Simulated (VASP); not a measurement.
**Al2Ga3Sb3: single point with PBE**

The system is Al2Ga3Sb3.

```
Al Ga Sb
1.0
     6.88968    0.00000    0.00000
    -3.44484    5.96664    0.00000
     0.00000    0.00000    4.37935
Al Ga Sb
2 3 3
Direct
  0.00000 0.00000 0.50000
  0.66667 0.33333 0.00000
  0.96600 0.48300 0.50000
  0.51700 0.48300 0.50000
  0.51700 0.03400 0.50000
  0.66716 0.83358 0.00000
  0.16642 0.83358 0.00000
  0.16642 0.33284 0.00000
```

The cell was generated, and may not be a known phase.

| Item | Value |
| --- | --- |
| Program | VASP 6.6.1 |
| Task | single point |
| Functional | PBE |
| Potentials or basis | VASP PAW PBE potentials, release 64 (Al, Ga_d, Sb) |
| Cutoff | 500 eV |
| k mesh | 3 × 3 × 4 |
| Occupations | gaussian, width 0.2 eV |
| Spin | no spin polarisation |

```yaml
Pressure: 0.5 GPa
Largest_force: 0.045 eV/Å
Band_gap_on_the_k_mesh: zero (bands 30 and 31 overlap by 2.03 eV)
```

Forces in eV/Å, atoms in the order of the input:
```
Al   0.000  0.000  0.000
Al   0.000  0.000  0.000
Ga   0.030  0.017  0.000
Ga  -0.030  0.017  0.000
Ga   0.000 -0.035  0.000
Sb   0.039  0.022  0.000
Sb  -0.039  0.022  0.000
Sb   0.000 -0.045  0.000
```

Stress tensor (GPa, compression positive):
```
0.75 0.00 0.00
0.00 0.75 0.00
0.00 0.00 0.00
```

Levels at points of the mesh, in eV from the Fermi level:
| k point | band 27 | band 28 | band 29 | band 30 | band 31 | band 32 | band 33 | band 34 |
| --- | --- | --- | --- | --- | --- | --- | --- | --- |
| (0.00, 0.00, 0.00) | -0.15 | -0.15 | 0.27 | 0.34 | 0.71 | 0.71 | 1.23 | 1.56 |
| (0.00, 0.00, 0.50) | -3.82 | -3.82 | -2.66 | 1.61 | 2.01 | 2.01 | 3.64 | 3.64 |

It took 77 s on 1 thread of Intel Xeon 8481C, on a shared host, peak memory 0.29 GiB.

Caveat: spin-orbit coupling is left out, which moves the levels of the heavy elements.
